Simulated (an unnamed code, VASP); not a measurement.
**Rb in VASP and in the unnamed code**

The input INCAR:

```
SYSTEM = Rb
PREC = Accurate
ENCUT = 600
EDIFF = 1E-7
ISMEAR = 0
SIGMA = 0.1
LREAL = .False.
LASPH = .True.
NELM = 80
ALGO = Fast
ISIF = 3
LWAVE = .False.
LCHARG = .False.
GGA = PS
IBRION = 2
NSW = 100
EDIFFG = -0.005
```

The input KPOINTS:

```
Automatic mesh
0
Gamma
  10 10 10
  0 0 0
```

Contents of POSCAR:

```
Rb
1.0
   -2.9545118615      2.9545118615      2.7308451955
    2.9545118615     -2.9545118615      2.7308451955
    2.9545118615      2.9545118615     -2.7308451955
Rb
1
Direct
    0.0000000000      0.0000000000      0.0000000000
```

Input for the unnamed code:

```yaml
crystal:
  lattice:
    - [-2.9545118615, 2.9545118615, 2.7308451955]
    - [2.9545118615, -2.9545118615, 2.7308451955]
    - [2.9545118615, 2.9545118615, -2.7308451955]
  atoms:
    - { symbol: Rb, position: [0.0, 0.0, 0.0] }
basis:
  ecutwfc: 420
kpoints:
  mp_grid: { grid: [10, 10, 10] }
hamiltonian:
  xc: pbesol
scf:
  occupations: { method: gaussian, width: 0.1 }
output:
  forces: true
  stress: true
  eigenvalues: true
relax:
  adjacent_minimum: "off"
  f_tol: 0.005
  max_steps: 80
  cell: { stress_tol: 0.05 }
```

Alike in both runs: task relaxation of cell and atoms; functional PBEsol; k mesh 10 × 10 × 10; occupations gaussian, width 0.1 eV; no spin polarisation.

|  | VASP | unnamed code |
| --- | --- | --- |
| version | VASP 6.6.1 | unnamed code |
| potentials or method | VASP PAW PBE potentials, release 64 (Rb_sv) | scalar-relativistic, plane waves, PAW |
| plane-wave cutoff (eV) | 600 | 420 |
| valence electrons in the cell | 9 | 9 |

VASP gave:

- gap on the k mesh at the Fermi level, each at its own relaxed structure (eV): none
- relaxed volume (Å³/atom): 86.73
- relaxed length of the cell vector where the two differ most in proportion (Å): 4.834

Question: What did the unnamed code give for the same quantities?

Answer: gap on the k mesh at the Fermi level, each at its own relaxed structure (eV): none; relaxed volume (Å³/atom): 86.69; relaxed length of the cell vector where the two differ most in proportion (Å): 4.835.

VASP's potentials were made for PBE, not for PBEsol. A gap of «none» marks a metal or a gap that the smearing closes.

Cost of the runs:

|  | VASP | unnamed code |
| --- | --- | --- |
| wall time | not given | 9.2 s |
| run on | 1 core | 1 thread |
| processor | Intel Xeon 6975P-C (Granite Rapids) | not recorded |
| launch command | `mpirun -np 1 vasp_std > vasp.out` | `dft run input.yaml --threads 1 --pin off --max-ram 1331MiB --backend cpu --events-out ev --progress --plain --runs-dir out` |

Each time is that of a single run on a host shared with other jobs, which can slow it. The unnamed code's time covers its whole relaxation, of 5 steps. The unnamed code was a development build.
